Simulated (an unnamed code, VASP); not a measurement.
# Sn4CO5: VASP beside the unnamed code

```
O Sn C
1.0
     3.83637    0.00000    0.00000
     0.00000    6.11394    0.00000
     0.00000    0.00000   23.27166
O Sn C
5 4 1
Cartesian
  0.0000 2.4072 4.0000
  1.9182 3.6109 5.4936
  0.0000 4.8248 6.9798
  1.9182 6.0618 8.4217
  3.8364 10.6473 11.5217
  1.9182 1.5056 4.7266
  0.0000 4.5125 4.7670
  1.9182 3.9648 7.7753
  0.0000 0.7274 7.6984
  3.8364 10.6473 12.6717
```

Alike in both runs: task single point; functional PBE; dispersion D3(BJ); k mesh 7 × 5 × 1; occupations gaussian, width 0.1 eV; no spin polarisation.

```csv
,VASP,unnamed code
version,VASP 6.6.1,unnamed code
potentials or method,"VASP PAW PBE potentials, release 64 (O, Sn_d, C)","scalar-relativistic, plane waves, PAW"
plane-wave cutoff (eV),520,420
valence electrons in the cell,90,90
```

The unnamed code gave:

- gap on the k mesh at the Fermi level (eV): 0.91
- least direct gap on the mesh (eV): 0.96
- rms of the force components (eV/Å): 0.509

Which values does VASP return?

gap on the k mesh at the Fermi level (eV): 0.90; least direct gap on the mesh (eV): 0.94; rms of the force components (eV/Å): 0.361.

Noted on VASP's run: the standard files for N, O and F lose accuracy on very short bonds.

How long it took:

|  | VASP | unnamed code |
| --- | --- | --- |
| wall time | not given | 61 s |
| run on | 1 core | 2 threads |
| processor | virtual AMD Turin | Arm Neoverse N1 |
| launch command | `mpirun -np 1 vasp_std > vasp.out` | `dft run input.yaml --threads 2 --pin off --max-ram 6144MiB --backend cpu --events-out ev --progress --plain --runs-dir out` |

Each time is that of a single run on a shared host, so it is rough. A run may also have computed things that aren't shown. The unnamed code was a development build.
